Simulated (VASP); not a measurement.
# Na (I4/mmm) in VASP: single point with PBE

Aim: the single point of Na with PBE.

Everything below comes from runs of VASP 6.6.1. Logs are shortened: lines on timing, memory, paths and dates and some standing lists are left out, and cuts for length are marked.

## Step 1: The cell of the first run

It takes space group I4/mmm (No. 139, tetragonal). The conventional cell has a = 4.257 Å, b = 4.257 Å, c = 4.068 Å, α = 90.00°, β = 90.00°, γ = 90.00°. Na (site symmetry 4/mmm) has 14 Na at 3.63 to 4.26 Å within 4.8 Å.

## Step 2: Single point, PBE

INCAR reads:

```
PREC = Accurate
ENCUT = 520
EDIFF = 1E-6
ISMEAR = 0
SIGMA = 0.1
LREAL = False
LASPH = True
NELM = 80
ALGO = Normal
ISIF = 2
LWAVE = False
LCHARG = True
GGA = PE
LELF = True
LVHAR = True
NBANDS = 10
```

KPOINTS reads:

```
Automatic mesh
0
Gamma
  14 14 14
```

POSCAR reads:

```
Na
1.0
   -2.1284994651      2.1284994651      2.0339528593
    2.1284994651     -2.1284994651      2.0339528593
    2.1284994651      2.1284994651     -2.0339528593
Na
1
Direct
    0.0000000000      0.0000000000      0.0000000000
```

Potentials or basis: VASP PAW PBE potentials, release 64 (Na_pv).

Command:

```console
$ cat potpaw_PBE.64/Na_pv/POTCAR > POTCAR
$ mpirun -np 1 vasp_std > vasp.out
```

OUTCAR:

```text
PREC = Accurate
   ENCUT = 520
   EDIFF = 1E-6
   ISMEAR = 0
   LREAL = False
   LASPH = True
   NELM = 80
   ISIF = 2
   GGA = PE

 ion  position               nearest neighbor table
   1  0.000  0.000  0.000-

  LATTYP: Found a body centered tetragonal cell.
 ALAT       =     4.2569989302
 C/A-ratio  =     0.9555806298

  Lattice vectors:

 A1 = (  -2.1284994651,   2.1284994651,   2.0339528593)
 A2 = (   2.1284994651,  -2.1284994651,   2.0339528593)
 A3 = (   2.1284994651,   2.1284994651,  -2.0339528593)

Analysis of symmetry for initial positions (statically):
=====================================================================
 Subroutine PRICEL returns:
 Original cell was already a primitive cell.

 Routine SETGRP: Setting up the symmetry group for a
 body centered tetragonal supercell.

 Subroutine GETGRP returns: Found 16 space group operations
 (whereof 16 operations were pure point group operations)
 out of a pool of 16 trial point group operations.

The static configuration has the point symmetry D_4h.

Analysis of symmetry for dynamics (positions and initial velocities):
=====================================================================
 Subroutine PRICEL returns:
 Original cell was already a primitive cell.

 Routine SETGRP: Setting up the symmetry group for a
 body centered tetragonal supercell.

 Subroutine GETGRP returns: Found 16 space group operations
 (whereof 16 operations were pure point group operations)
 out of a pool of 16 trial point group operations.

The dynamic configuration has the point symmetry D_4h.

 Subroutine INISYM returns: Found 16 space group operations
 (whereof 16 operations are pure point group operations),
 and found     1 'primitive' translations

----------------------------------------------------------------------------------------

                                     Primitive cell

  volume of cell :      36.8594

  direct lattice vectors                    reciprocal lattice vectors
    -2.128499465  2.128499465  2.033952859     0.000000000  0.234907271  0.245826740
     2.128499465 -2.128499465  2.033952859     0.234907271  0.000000000  0.245826740
     2.128499465  2.128499465 -2.033952859     0.234907271  0.234907271  0.000000000

  length of vectors
     3.632902996  3.632902996  3.632902996     0.340017958  0.340017958  0.332209048

  position of ions in fractional coordinates (direct lattice)
     0.000000000  0.000000000  0.000000000

  ion indices of the primitive-cell ions
   primitive index   ion index
                 1           1

----------------------------------------------------------------------------------------

 KPOINTS: Automatic mesh

Automatic generation of k-mesh.
 Grid dimensions read from file:
 generate k-points for:   14   14   14

 Generating k-lattice:

  Cartesian coordinates                     Fractional coordinates (reciprocal lattice)
     0.000000000  0.016779091  0.017559053     0.071428571 -0.000000000  0.000000000
     0.016779091  0.000000000  0.017559053    -0.000000000  0.071428571  0.000000000
     0.016779091  0.016779091  0.000000000     0.000000000  0.000000000  0.071428571

  Length of vectors
     0.024286997  0.024286997  0.023729218

  Shift w.r.t. Gamma in fractional coordinates (k-lattice)
     0.000000000  0.000000000  0.000000000

 Subroutine IBZKPT returns following result:
 ===========================================

 Found    244 irreducible k-points:

 Following reciprocal coordinates:
            Coordinates               Weight
  0.000000  0.000000  0.000000      1.000000
  0.071429  0.000000 -0.000000      8.000000
  0.142857  0.000000 -0.000000      8.000000
  0.214286  0.000000 -0.000000      8.000000
  0.285714  0.000000 -0.000000      8.000000
  0.357143  0.000000 -0.000000      8.000000
[... 16 lines left out ...]
  0.214286  0.142857 -0.000000     16.000000
  0.285714  0.142857 -0.000000     16.000000
 [... further k-points ...]
   k-points           NKPTS =    244   k-points in BZ     NKDIM =    244   number of bands    NBANDS=     10
   number of dos      NEDOS =    301   number of ions     NIONS =      1
   total plane-waves  NPLWV =  21952
   dimension x,y,z NGX =    28 NGY =   28 NGZ =   28
   dimension x,y,z NGXF=    56 NGYF=   56 NGZF=   56
   ions per type =               1
   NGX,Y,Z   is equivalent  to a cutoff of  12.81, 12.81, 12.81 a.u.
   NGXF,Y,Z  is equivalent  to a cutoff of  25.63, 25.63, 25.63 a.u.
 SYSTEM =  unknown system
   PREC   = accura    normal or accurate (medium, high low for compatibility)
   ISTART =      0    job   : 0-new  1-cont  2-samecut
   ICHARG =      2    charge: 1-file 2-atom 10-const
   ISPIN  =      1    spin polarized calculation?
   LNONCOLLINEAR =      F non collinear calculations
   LSORBIT =      F    spin-orbit coupling
   LASPH  =      T    aspherical Exc in radial PAW
   ENCUT  =  520.0 eV  38.22 Ry    6.18 a.u.   6.75  6.75  6.75*2*pi/ulx,y,z
   NELM   =     80;   NELMIN=  2; NELMDL= -5     # of ELM steps
   EDIFF  = 0.1E-05   stopping-criterion for ELM
   LREAL  =      F    real-space projection
   EDIFFG = 0.1E-04   stopping-criterion for IOM
   NSW    =      0    number of steps for IOM
   IBRION =     -1    ionic relax: 0-MD 1-quasi-New 2-CG
   NFREE  =      0    steps in history (QN), initial steepest desc. (CG)
   ISIF   =      2    stress and relaxation
   ISYM   =      2    0-nonsym 1-usesym 2-fastsym
   POTIM  = 0.5000    time-step for ionic-motion
   TEBEG  =    0.0;   TEEND  =   0.0 temperature during run
   PSTRESS=    0.0 pullay stress
   NELECT =       7.0000    total number of electrons
   NUPDOWN=      -1.0000    fix difference up-down
   EMIN   =  10.00;   EMAX   =-10.00  energy-range for DOS
   EFERMI =   0.00;   METHOD = LEGACY
   ISMEAR =     0;   SIGMA  =   0.10  broadening in eV -4-tet -1-fermi 0-gaus
   EFERMI_NEDOS =   21; number of points for ismear=-14 and -15
   IALGO  =     38    algorithm
   IMIX   =      4    mixing-type and parameters
     AMIX     =   0.40;   BMIX     =  1.00
     AMIX_MAG =   1.60;   BMIX_MAG =  1.00
  volume/ion in A,a.u.               =      36.86       248.74
  Fermi-wavevector in a.u.,A,eV,Ry     =   0.941004  1.778240 12.047806  0.885489
  Thomas-Fermi vector in A             =   2.068472
   LORBIT       =      0    0 simple, 1 ext, 2 COOP (PROOUT), +10 PAW based schemes
   GGA     = PE    functional components
   LHFCALC =     F    Hartree Fock is set to
   AEXX    =    0.0000 exact exchange contribution
   IVDW    =     0    specifies the selected vdW correction
   LEPSILON=     F    determine dielectric tensor
   LRPA    =     F    only Hartree local field effects (RPA)
 non-spin polarized calculation
 Gauss-broadening in eV      SIGMA  =   0.10
  energy-cutoff  :      520.00
  volume of cell :       36.86
 maximum number of plane-waves:      1008
   NGX = 13   NGY = 13   NGZ = 13

 number of electron       7.0000000 magnetization

 Free energy of the ion-electron system (eV)
  ---------------------------------------------------
  ext. energy  EPLUGINS =         0.00000000
  ---------------------------------------------------
  free energy    TOTEN  =        -1.31225090 eV

  energy without entropy =       -1.31010715  energy(sigma->0) =       -1.31117903

 E-fermi :   0.3331     XC(G=0):  -6.5172

 val. band max:        0.2960231448   @ k =  -0.0714   0.4286   0.0714
 cond. band min:       0.3683785674   @ k =  -0.2857  -0.2857   0.1429
 fundamental gap:      0.0723554226
 Fermi energy:         0.3331088308

 k-point     1 :       0.0000    0.0000    0.0000
  band No.  band energies     occupation
      1     -24.5521      2.00000
      2     -24.5517      2.00000
      3     -24.5517      2.00000
      4      -2.9447      2.00000
      5      11.6614      0.00000
      6      12.3663      0.00000
      7      12.3663      0.00000
      8      12.7816      0.00000
      9      13.3209      0.00000
     10      13.3286      0.00000

 k-point     2 :       0.0714    0.0000   -0.0000
  band No.  band energies     occupation
      1     -24.5537      2.00000
      2     -24.5523      2.00000
      3     -24.5519      2.00000
      4      -2.8529      2.00000
      5      11.1187      0.00000
      6      11.1928      0.00000
      7      11.8608      0.00000
      8      12.1467      0.00000
      9      12.8307      0.00000
     10      13.8495      0.00000

 k-point     3 :       0.1429    0.0000   -0.0000
  band No.  band energies     occupation
      1     -24.5588      2.00000
      2     -24.5541      2.00000
      3     -24.5520      2.00000
      4      -2.5785      2.00000
      5       9.2196      0.00000
      6      10.4213      0.00000
      7      11.1262      0.00000
      8      11.3510      0.00000
      9      12.3938      0.00000
     10      14.0965      0.00000

 k-point     4 :       0.2143    0.0000   -0.0000
  band No.  band energies     occupation
      1     -24.5661      2.00000
      2     -24.5566      2.00000
      3     -24.5521      2.00000
      4      -2.1245      2.00000
      5       7.3909      0.00000
      6       9.7145      0.00000
      7      10.4895      0.00000
      8      10.6680      0.00000
      9      11.8813      0.00000
     10      14.4233      0.00000
[... 222 lines left out ...]
 k-point    22 :       0.1429    0.1429   -0.0000
  band No.  band energies     occupation
      1     -24.5696      2.00000
      2     -24.5566      2.00000
      3     -24.5540      2.00000
      4      -1.8377      2.00000
      5       7.2669      0.00000
      6       7.8374      0.00000
      7       9.7460      0.00000
      8      11.7476      0.00000
      9      12.4861      0.00000
     10      14.2908      0.00000

 k-point    23 :       0.2143    0.1429   -0.0000
  band No.  band energies     occupation
      1     -24.5759      2.00000
      2     -24.5597      2.00000
      3     -24.5545      2.00000
      4      -1.2042      2.00000
      5       5.7843      0.00000
      6       7.0403      0.00000
      7       9.2561      0.00000
      8      11.4290      0.00000
      9      12.6841      0.00000
     10      14.0085      0.00000

 k-point    24 :       0.2857    0.1429   -0.0000
  band No.  band energies     occupation
      1     -24.5812      2.00000
      2     -24.5630      2.00000
      3     -24.5547      2.00000
      4      -0.4035      2.00000
      5       4.2709      0.00000
      6       6.5575      0.00000
      7       8.9143      0.00000
      8      11.0570      0.00000
      9      12.9728      0.00000
     10      13.9730      0.00000

 [... further k-points ...]
[... 5 lines left out ...]
  --------------------------------------------------------------------------------------
  -------------------------------------------------------------------------------------
  Total       -0.0023501     -0.0023501     -0.0001938      0.0000000     -0.0000000      0.0000000
  in kB       -0.1021542     -0.1021542     -0.0084224      0.0000000     -0.0000000      0.0000000
  external PRESSURE =      -0.0709103 kB  Pullay stress =       0.0000000 kB

 VOLUME and BASIS-vectors are now :
 -----------------------------------------------------------------------------
  energy-cutoff  :      520.00
  volume of cell :       36.86
      direct lattice vectors                 reciprocal lattice vectors
    -2.128499465  2.128499465  2.033952859     0.000000000  0.234907271  0.245826740
     2.128499465 -2.128499465  2.033952859     0.234907271  0.000000000  0.245826740
     2.128499465  2.128499465 -2.033952859     0.234907271  0.234907271  0.000000000

 POSITION                                       TOTAL-FORCE (eV/Angst)
 -----------------------------------------------------------------------------------
      0.00000      0.00000      0.00000         0.000000     -0.000000     -0.000000
 -----------------------------------------------------------------------------------
    total drift:                                0.000000     -0.000000      0.000000

  FREE ENERGIE OF THE ION-ELECTRON SYSTEM (eV)
  ---------------------------------------------------
  free  energy   TOTEN  =        -1.3122509037 eV

  energy  without entropy=       -1.3101071472  energy(sigma->0) =       -1.31117903
```

It took 41 s on 1 thread of Oxide Virtual Turin-like, shared host; peak memory 0.16 GiB.

Results:

| Property | Result |
| --- | --- |
| Free energy | -1.3123 eV |
| Pressure | 0.0 GPa |
| Band gap on the k mesh | zero (an odd number of electrons rules out a gap without spin polarisation) |

Levels at points of the mesh, in eV from the Fermi level:
| k point | band 1 | band 2 | band 3 | band 4 | band 5 | band 6 | band 7 | band 8 | band 9 |
| --- | --- | --- | --- | --- | --- | --- | --- | --- | --- |
| (0.00, 0.00, 0.00) | -24.89 | -24.88 | -24.88 | -3.28 | 11.33 | 12.03 | 12.03 | 12.45 | 12.99 |
| (0.50, 0.00, 0.00) | -24.92 | -24.90 | -24.89 | 0.83 | 1.31 | 8.06 | 9.02 | 9.12 | 10.31 |
| (0.50, 0.50, 0.00) | -24.92 | -24.90 | -24.88 | 0.66 | 1.10 | 8.65 | 9.62 | 9.71 | 10.61 |
| (0.50, 0.50, 0.50) | -24.91 | -24.91 | -24.91 | 4.35 | 4.67 | 4.67 | 4.70 | 5.47 | 7.80 |

The gap in the log of VASP goes by the Fermi energy; the results here count the filled bands.